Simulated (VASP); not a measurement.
# Zn (Fm-3m) in VASP: further runs

Zn is run at these levels: PBE; tasks: relaxation of cell and atoms.

Program: VASP 6.6.1. These are calculated values, not measurements. Logs are shortened: lines on timing, memory, paths and dates and some standing lists are left out, and cuts for length are marked.

### 1 The cell of the first run

The structure is cubic, space group Fm-3m (No. 225). The conventional cell has a = 6.397 Å, b = 6.397 Å, c = 6.397 Å, α = 90.00°, β = 90.00°, γ = 90.00°.

### 2 Relaxation of cell and atoms, PBE

INCAR reads:

```
SYSTEM = Zn
PREC     = Accurate       ! precision mode
ENCUT    = 500            ! plane-wave cutoff, eV
EDIFF    = 1E-7           ! SCF threshold, eV
ISMEAR   = 0              ! smearing method
SIGMA    = 0.02           ! smearing width, eV
LREAL    = .False.        ! projectors in reciprocal space
LASPH    = .True.         ! aspherical terms in the spheres
NELM     = 120            ! most SCF steps
ALGO     = Normal         ! electronic algorithm
ISIF     = 3              ! what is computed and relaxed
LWAVE    = .False.        ! write WAVECAR
LCHARG   = .False.        ! write CHGCAR
GGA      = PE             ! functional
IBRION   = 2              ! ionic algorithm
NSW      = 90             ! ionic steps
EDIFFG   = -0.025         ! ionic threshold
GGA_COMPAT= .False.      
NELMIN   = 4
```

KPOINTS reads:

```
regular mesh
0
Gamma
  6 6 6
  0 0 0
```

POSCAR reads:

```
Zn
1.0
    0.0000000000      3.1984300233      3.1984300233
    3.1984300233      0.0000000000      3.1984300233
    3.1984300233      3.1984300233      0.0000000000
Zn
1
Direct
    0.0000000000      0.0000000000      0.0000000000
```

Potentials or basis: VASP PAW PBE potentials, release 64 (Zn).

Launch:

```console
$ cat potpaw_PBE.64/Zn/POTCAR > POTCAR
$ mpirun -np 1 vasp_std > vasp.out
```

OUTCAR:

```text
SYSTEM = Zn
   PREC = Accurate
   ENCUT = 500
   EDIFF = 1E-7
   ISMEAR = 0
   LREAL = .False.
   LASPH = .True.
   NELM = 120
   ISIF = 3
   GGA = PE
   IBRION = 2
   NSW = 90
   EDIFFG = -0.025
   NELMIN = 4

 ion  position               nearest neighbor table
   1  0.000  0.000  0.000-

  LATTYP: Found a face centered cubic cell.
 ALAT       =     6.3968600466

  Lattice vectors:

 A1 = (   0.0000000000,   3.1984300233,   3.1984300233)
 A2 = (   3.1984300233,   0.0000000000,   3.1984300233)
 A3 = (   3.1984300233,   3.1984300233,   0.0000000000)

Analysis of symmetry for initial positions (statically):
=====================================================================
 Subroutine PRICEL returns:
 Original cell was already a primitive cell.

 Routine SETGRP: Setting up the symmetry group for a
 face centered cubic supercell.

 Subroutine GETGRP returns: Found 48 space group operations
 (whereof 48 operations were pure point group operations)
 out of a pool of 48 trial point group operations.

The static configuration has the point symmetry O_h .

Analysis of symmetry for dynamics (positions and initial velocities):
=====================================================================
 Subroutine PRICEL returns:
 Original cell was already a primitive cell.

 Routine SETGRP: Setting up the symmetry group for a
 face centered cubic supercell.

 Subroutine GETGRP returns: Found 48 space group operations
 (whereof 48 operations were pure point group operations)
 out of a pool of 48 trial point group operations.

The dynamic configuration has the point symmetry O_h .

 Subroutine INISYM returns: Found 48 space group operations
 (whereof 48 operations are pure point group operations),
 and found     1 'primitive' translations

----------------------------------------------------------------------------------------

                                     Primitive cell

  volume of cell :      65.4396

  direct lattice vectors                    reciprocal lattice vectors
     0.000000000  3.198430023  3.198430023    -0.156326697  0.156326697  0.156326697
     3.198430023  0.000000000  3.198430023     0.156326697 -0.156326697  0.156326697
     3.198430023  3.198430023  0.000000000     0.156326697  0.156326697 -0.156326697

  length of vectors
     4.523263117  4.523263117  4.523263117     0.270765781  0.270765781  0.270765781

  position of ions in fractional coordinates (direct lattice)
     0.000000000  0.000000000  0.000000000

  ion indices of the primitive-cell ions
   primitive index   ion index
                 1           1

----------------------------------------------------------------------------------------

 KPOINTS: regular mesh

Automatic generation of k-mesh.
 Grid dimensions read from file:
 generate k-points for:    6    6    6

 Generating k-lattice:

  Cartesian coordinates                     Fractional coordinates (reciprocal lattice)
    -0.026054449  0.026054449  0.026054449     0.166666667  0.000000000  0.000000000
     0.026054449 -0.026054449  0.026054449     0.000000000  0.166666667  0.000000000
     0.026054449  0.026054449 -0.026054449     0.000000000  0.000000000  0.166666667

  Length of vectors
     0.045127630  0.045127630  0.045127630

  Shift w.r.t. Gamma in fractional coordinates (k-lattice)
     0.000000000  0.000000000  0.000000000

 Subroutine IBZKPT returns following result:
 ===========================================

 Found     16 irreducible k-points:

 Following reciprocal coordinates:
            Coordinates               Weight
  0.000000  0.000000  0.000000      1.000000
  0.166667  0.000000  0.000000      8.000000
  0.333333  0.000000  0.000000      8.000000
  0.500000  0.000000  0.000000      4.000000
  0.166667  0.166667  0.000000      6.000000
  0.333333  0.166667  0.000000     24.000000
[... 8 lines left out ...]
 -0.333333  0.333333  0.166667     24.000000
 -0.333333  0.500000  0.166667     12.000000
   k-points           NKPTS =     16   k-points in BZ     NKDIM =     16   number of bands    NBANDS=     10
   number of dos      NEDOS =    301   number of ions     NIONS =      1
   total plane-waves  NPLWV =  46656
   dimension x,y,z NGX =    36 NGY =   36 NGZ =   36
   dimension x,y,z NGXF=    72 NGYF=   72 NGZF=   72
   ions per type =               1
   NGX,Y,Z   is equivalent  to a cutoff of  13.23, 13.23, 13.23 a.u.
   NGXF,Y,Z  is equivalent  to a cutoff of  26.46, 26.46, 26.46 a.u.
 SYSTEM =  Zn
   PREC   = accura    normal or accurate (medium, high low for compatibility)
   ISTART =      0    job   : 0-new  1-cont  2-samecut
   ICHARG =      2    charge: 1-file 2-atom 10-const
   ISPIN  =      1    spin polarized calculation?
   LNONCOLLINEAR =      F non collinear calculations
   LSORBIT =      F    spin-orbit coupling
   LASPH  =      T    aspherical Exc in radial PAW
   ENCUT  =  500.0 eV  36.75 Ry    6.06 a.u.   8.25  8.25  8.25*2*pi/ulx,y,z
   NELM   =    120;   NELMIN=  4; NELMDL= -5     # of ELM steps
   EDIFF  = 0.1E-06   stopping-criterion for ELM
   LREAL  =      F    real-space projection
   EDIFFG = -.3E-01   stopping-criterion for IOM
   NSW    =     90    number of steps for IOM
   IBRION =      2    ionic relax: 0-MD 1-quasi-New 2-CG
   NFREE  =      1    steps in history (QN), initial steepest desc. (CG)
   ISIF   =      3    stress and relaxation
   ISYM   =      2    0-nonsym 1-usesym 2-fastsym
   POTIM  = 0.5000    time-step for ionic-motion
   TEBEG  =    0.0;   TEEND  =   0.0 temperature during run
   PSTRESS=    0.0 pullay stress
   NELECT =      12.0000    total number of electrons
   NUPDOWN=      -1.0000    fix difference up-down
   EMIN   =  10.00;   EMAX   =-10.00  energy-range for DOS
   EFERMI =   0.00;   METHOD = LEGACY
   ISMEAR =     0;   SIGMA  =   0.02  broadening in eV -4-tet -1-fermi 0-gaus
   EFERMI_NEDOS =   21; number of points for ismear=-14 and -15
   IALGO  =     38    algorithm
   IMIX   =      4    mixing-type and parameters
     AMIX     =   0.40;   BMIX     =  1.00
     AMIX_MAG =   1.60;   BMIX_MAG =  1.00
  volume/ion in A,a.u.               =      65.44       441.61
  Fermi-wavevector in a.u.,A,eV,Ry     =   0.930083  1.757602 11.769781  0.865054
  Thomas-Fermi vector in A             =   2.056434
   LORBIT       =      0    0 simple, 1 ext, 2 COOP (PROOUT), +10 PAW based schemes
   GGA     = PE    functional components
   LHFCALC =     F    Hartree Fock is set to
   AEXX    =    0.0000 exact exchange contribution
   IVDW    =     0    specifies the selected vdW correction
   LEPSILON=     F    determine dielectric tensor
   LRPA    =     F    only Hartree local field effects (RPA)
 conjugate gradient relaxation of ions
 non-spin polarized calculation
 Gauss-broadening in eV      SIGMA  =   0.02
  energy-cutoff  :      500.00
  volume of cell :       65.44
 maximum number of plane-waves:      1687
 NGX is ok and might be reduce to    36
   NGX = 17   NGY = 17   NGZ = 17

--------------------------------------- Ionic step        1  -------------------------------------------

 number of electron      11.9999999 magnetization

 Free energy of the ion-electron system (eV)
  ---------------------------------------------------
  ext. energy  EPLUGINS =         0.00000000
  ---------------------------------------------------
  free energy    TOTEN  =        -0.09915781 eV

  energy without entropy =       -0.09915781  energy(sigma->0) =       -0.09915781

------------------------ aborting loop because EDIFF is reached ----------------------------------------

  FORCE on cell =-STRESS in cart. coord.  units (eV):
  Direction    XX          YY          ZZ          XY          YZ          ZX
  --------------------------------------------------------------------------------------
  -------------------------------------------------------------------------------------
  Total       -0.1904851     -0.1904851     -0.1904851     -0.0000000      0.0000000     -0.0000000
  in kB       -4.6637048     -4.6637048     -4.6637048     -0.0000000      0.0000000     -0.0000000
  external PRESSURE =      -4.6637048 kB  Pullay stress =       0.0000000 kB
[... 86 lines left out ...]
  FREE ENERGIE OF THE ION-ELECTRON SYSTEM (eV)
  ---------------------------------------------------
  free  energy   TOTEN  =        -0.1235941526 eV

  energy  without entropy=       -0.1235941526  energy(sigma->0) =       -0.12359415

 E-fermi :  -0.9885     XC(G=0):  -7.9402

 val. band max:       -0.9945770177   @ k =  -0.3333   0.5000   0.1667
 cond. band min:      -0.1715517576   @ k =   0.5000   0.5000   0.0000
 fundamental gap:      0.8230252602
 Fermi energy:        -0.9884856138

 k-point     1 :       0.0000    0.0000    0.0000
  band No.  band energies     occupation
      1      -7.2058      2.00000
      2      -7.2058      2.00000
      3      -7.2058      2.00000
      4      -7.1329      2.00000
      5      -7.1329      2.00000
      6      -6.4181      2.00000
      7       9.0872      0.00000
      8       9.0872      0.00000
      9       9.0872      0.00000
     10      12.8665      0.00000
[... 183 lines left out ...]
 k-point    16 :      -0.3333    0.5000    0.1667
  band No.  band energies     occupation
      1      -7.2552      2.00000
      2      -7.2503      2.00000
      3      -7.1285      2.00000
      4      -7.1043      2.00000
      5      -7.0547      2.00000
      6      -0.9946      1.33333
      7       0.5455      0.00000
      8       2.5406      0.00000
      9       2.9540      0.00000
     10      10.2104      0.00000

 E-fermi :   0.6821     XC(G=0):  -9.1951

 val. band max:        0.5263460673   @ k =   0.5000   0.5000   0.0000
 cond. band min:       0.6936169087   @ k =   0.5000   0.1667   0.0000
 fundamental gap:      0.1672708413
 Fermi energy:         0.6821304144

 k-point     1 :       0.0000    0.0000    0.0000
  band No.  band energies     occupation
      1      -6.7597      2.00000
      2      -6.4022      2.00000
      3      -6.4022      2.00000
      4      -6.4022      2.00000
      5      -6.2626      2.00000
      6      -6.2626      2.00000
      7      12.7206      0.00000
      8      12.7206      0.00000
      9      12.7206      0.00000
     10      16.2065      0.00000
[... 183 lines left out ...]
 k-point    16 :      -0.3333    0.5000    0.1667
  band No.  band energies     occupation
      1      -6.5182      2.00000
      2      -6.5147      2.00000
      3      -6.2727      2.00000
      4      -6.2146      2.00000
      5      -6.1203      2.00000
      6       0.9159      0.00000
      7       1.3473      0.00000
      8       3.8898      0.00000
      9       4.3769      0.00000
     10      13.5556      0.00000

[... ionic steps 4 to 10 ...]

--------------------------------------- Ionic step       11  -------------------------------------------

 number of electron      11.9999999 magnetization

------------------------ aborting loop because EDIFF is reached ----------------------------------------
[... 65 lines left out ...]
--------------------------------------- Ionic step       13  -------------------------------------------

 number of electron      12.0000001 magnetization

 Free energy of the ion-electron system (eV)
  ---------------------------------------------------
  ext. energy  EPLUGINS =         0.00000000
  ---------------------------------------------------
  free energy    TOTEN  =        -0.94899016 eV

  energy without entropy =       -0.94784748  energy(sigma->0) =       -0.94841882

 E-fermi :   3.3128     XC(G=0): -11.6205

 val. band max:        3.1130597457   @ k =  -0.3333   0.3333   0.1667
 cond. band min:       3.3188689537   @ k =  -0.3333   0.3333   0.1667
 fundamental gap:      0.2058092079
 Fermi energy:         3.3127775498

 k-point     1 :       0.0000    0.0000    0.0000
  band No.  band energies     occupation
      1      -7.2839      2.00000
      2      -4.5391      2.00000
      3      -4.5391      2.00000
      4      -4.5391      2.00000
      5      -4.1531      2.00000
      6      -4.1531      2.00000
      7      21.4905      0.00000
      8      21.4905      0.00000
      9      21.4905      0.00000
     10      24.2538      0.00000
[... 221 lines left out ...]
  FREE ENERGIE OF THE ION-ELECTRON SYSTEM (eV)
  ---------------------------------------------------
  free  energy   TOTEN  =        -0.9489901620 eV

  energy  without entropy=       -0.9478474781  energy(sigma->0) =       -0.94841882

 reached required accuracy - stopping structural energy minimisation
```

It took 2.6 min on 1 thread of Intel Xeon Platinum 8488C (Sapphire Rapids), shared host; peak memory 0.21 GiB.

What came out:

```
Free energy                            : -0.9490 eV
Relaxed volume                         : 15.07 Å³/atom
Relaxed cell                           : a = 2.772 Å, b = 2.772 Å, c = 2.772 Å, α = 60.00°, β = 60.00°, γ = 60.00°
Space group after relaxing (to 0.05 Å) : Fm-3m (No. 225)
Energy gained by relaxing              : 849.8 meV/atom
Ionic steps                            : 13
Pressure after relaxing                : -0.1 GPa
Band gap on the k mesh                 : zero (band 6 reaches 3.68 eV, above the bottom of band 7 at 1.75 eV)
```

Step by step:
```tsv
step	energy change (eV)	largest force (eV/Å)	pressure (GPa)	volume (Å³)
1	0.0000	0.0000	-0.47	65.44
2	-0.0054	0.0000	-0.51	63.65
3	-0.0244	0.0000	-0.67	58.49
4	-0.0773	0.0000	-1.15	49.01
5	-0.2630	0.0000	-3.61	33.23
6	-0.7193	0.0000	18.90	12.59
7	-0.5124	0.0000	-6.77	24.83
8	-0.7982	0.0000	-5.01	18.02
9	-0.8497	0.0000	-0.44	15.14
10	-0.8460	0.0000	2.66	14.58
11	-0.8064	0.0000	-4.49	17.75
12	-0.8491	0.0000	-1.06	15.27
13	-0.8498	0.0000	-0.07	15.07
```

Final structure:
```
Zn
1.0
     0.00000    1.96033    1.96033
     1.96033    0.00000    1.96033
     1.96033    1.96033    0.00000
Zn
1
Cartesian
  0.0000 0.0000 0.0000
```

Caveat: the volume moved by over 15 % at a fixed basis, so the end points are rough.

### 3 Relaxation of cell and atoms, PBE

This run uses another cell than the first one, of 15.00 Å³/atom, 0.229 times its volume.

INCAR reads:

```
SYSTEM = Zn
ALGO = Normal
EDIFF = 1E-7
EDIFFG = -0.025
ENCUT = 500
GGA = PE
GGA_COMPAT = .FALSE.
IBRION = 2
ISIF = 3
ISMEAR = 0
LASPH = .TRUE.
LCHARG = .FALSE.
LREAL = .FALSE.
LWAVE = .FALSE.
NELM = 120
NELMIN = 4
NSW = 90
PREC = Accurate
SIGMA = 0.1
```

KPOINTS reads:

```
k-points
0
G
  16 16 16
  0 0 0
```

POSCAR reads:

```
Zn
1.0
    0.0000000000      1.9574605514      1.9574605514
    1.9574605514      0.0000000000      1.9574605514
    1.9574605514      1.9574605514      0.0000000000
Zn
1
Direct
    0.0000000000      0.0000000000      0.0000000000
```

Potentials or basis: VASP PAW PBE potentials, release 64 (Zn).

Launch:

```console
$ cat potpaw_PBE.64/Zn/POTCAR > POTCAR
$ mpirun -np 1 vasp_std > vasp.out
```

OUTCAR:

```text
SYSTEM = Zn
   EDIFF = 1E-7
   EDIFFG = -0.025
   ENCUT = 500
   GGA = PE
   IBRION = 2
   ISIF = 3
   ISMEAR = 0
   LASPH = .TRUE.
   LREAL = .FALSE.
   NELM = 120
   NELMIN = 4
   NSW = 90
   PREC = Accurate

 ion  position               nearest neighbor table
   1  0.000  0.000  0.000-

  LATTYP: Found a face centered cubic cell.
 ALAT       =     3.9149211028

  Lattice vectors:

 A1 = (   0.0000000000,   1.9574605514,   1.9574605514)
[... 531 lines left out ...]
      3      -4.5125      2.00000
      4      -4.5015      2.00000
      5      -4.1917      2.00000
      6      -4.1567      2.00000
      7      18.2370      0.00000
      8      18.4230      0.00000
      9      21.6396      0.00000
     10      22.0695      0.00000

 [... further k-points ...]
[... 5 lines left out ...]
  --------------------------------------------------------------------------------------
  -------------------------------------------------------------------------------------
  Total        0.0042783      0.0042783      0.0042783      0.0000000      0.0000000     -0.0000000
  in kB        0.4513364      0.4513364      0.4513364      0.0000000      0.0000000     -0.0000000
  external PRESSURE =       0.4513364 kB  Pullay stress =       0.0000000 kB

 VOLUME and BASIS-vectors are now :
 -----------------------------------------------------------------------------
  energy-cutoff  :      500.00
  volume of cell :       15.19
      direct lattice vectors                 reciprocal lattice vectors
     0.000000000  1.965542236  1.965542236    -0.254382730  0.254382730  0.254382730
     1.965542236  0.000000000  1.965542236     0.254382730 -0.254382730  0.254382730
     1.965542236  1.965542236  0.000000000     0.254382730  0.254382730 -0.254382730

 POSITION                                       TOTAL-FORCE (eV/Angst)
 -----------------------------------------------------------------------------------
      0.00000      0.00000      0.00000         0.000000     -0.000000      0.000000
 -----------------------------------------------------------------------------------
    total drift:                                0.000000     -0.000000      0.000000

  FREE ENERGIE OF THE ION-ELECTRON SYSTEM (eV)
  ---------------------------------------------------
  free  energy   TOTEN  =        -1.0807282967 eV

  energy  without entropy=       -1.0785253742  energy(sigma->0) =       -1.07962684

 reached required accuracy - stopping structural energy minimisation
```

OSZICAR:

```text
N       E                     dE             d eps       ncg     rms          rms(c)
DAV:   1     0.335270594179E+02    0.33527E+02   -0.66907E+03  2940   0.184E+03
DAV:   2    -0.576169078037E+00   -0.34103E+02   -0.32629E+02  2924   0.197E+02
DAV:   3    -0.118135705764E+01   -0.60519E+00   -0.60425E+00  3258   0.293E+01
[... 13 lines left out ...]
DAV:   3    -0.108164672622E+01    0.22152E-02   -0.10251E-03  3150   0.576E-01    0.206E-01
DAV:   4    -0.108072398368E+01    0.92274E-03   -0.31064E-04  3982   0.285E-01    0.613E-03
DAV:   5    -0.108072723367E+01   -0.32500E-05   -0.98910E-06  2994   0.334E-02    0.317E-03
DAV:   6    -0.108072835248E+01   -0.11188E-05   -0.24475E-07  2390   0.879E-03    0.606E-04
DAV:   7    -0.108072829673E+01    0.55744E-07   -0.56573E-08  1764   0.318E-03
   2 F= -.10807283E+01 E0= -.10796268E+01  d E =-.529815E-03
```

CONTCAR:

```text
Zn
   1.00000000000000
     0.0000000000000000    1.9655422357442363    1.9655422357442363
     1.9655422357442363    0.0000000000000000    1.9655422357442363
     1.9655422357442363    1.9655422357442363    0.0000000000000000
  Zn
     1
Direct
     0.0000000000000000    0.0000000000000000    0.0000000000000000

  0.00000000E+00  0.00000000E+00  0.00000000E+00
```

It took 28 s on 1 thread of Intel Xeon Platinum 8488C (Sapphire Rapids), shared host; peak memory 0.13 GiB.

Results:

```
Free energy                            : -1.0807 eV
Relaxed volume                         : 15.19 Å³/atom
Relaxed cell                           : a = 2.780 Å, b = 2.780 Å, c = 2.780 Å, α = 60.00°, β = 60.00°, γ = 60.00°
Space group after relaxing (to 0.05 Å) : Fm-3m (No. 225)
Energy gained by relaxing              : 0.5 meV/atom
Ionic steps                            : 2
Pressure after relaxing                : 0.0 GPa
Band gap on the k mesh                 : zero (band 6 reaches 5.32 eV, above the bottom of band 7 at 1.69 eV)
```

Step by step:
| step | energy change (eV) | largest force (eV/Å) | pressure (GPa) | volume (Å³) |
| --- | --- | --- | --- | --- |
| 1 | 0.0000 | 0.0000 | 0.91 | 15.00 |
| 2 | -0.0005 | 0.0000 | 0.05 | 15.19 |

Final structure:
```
Zn
1.0
     0.00000    1.96554    1.96554
     1.96554    0.00000    1.96554
     1.96554    1.96554    0.00000
Zn
1
Direct
  0.00000 0.00000 0.00000
```

Levels at points of the mesh, in eV from the Fermi level:
```tsv
k point	band 3	band 4	band 5	band 6	band 7	band 8	band 9	band 10
(0.00, 0.00, 0.00)	-7.63	-7.63	-7.25	-7.25	18.25	18.25	18.25	18.88
(0.50, 0.00, 0.00)	-7.63	-6.96	-6.96	-2.90	-1.39	15.23	15.23	17.42
(0.50, 0.50, 0.00)	-6.98	-6.89	-6.89	-1.00	1.72	8.42	8.42	12.07
```
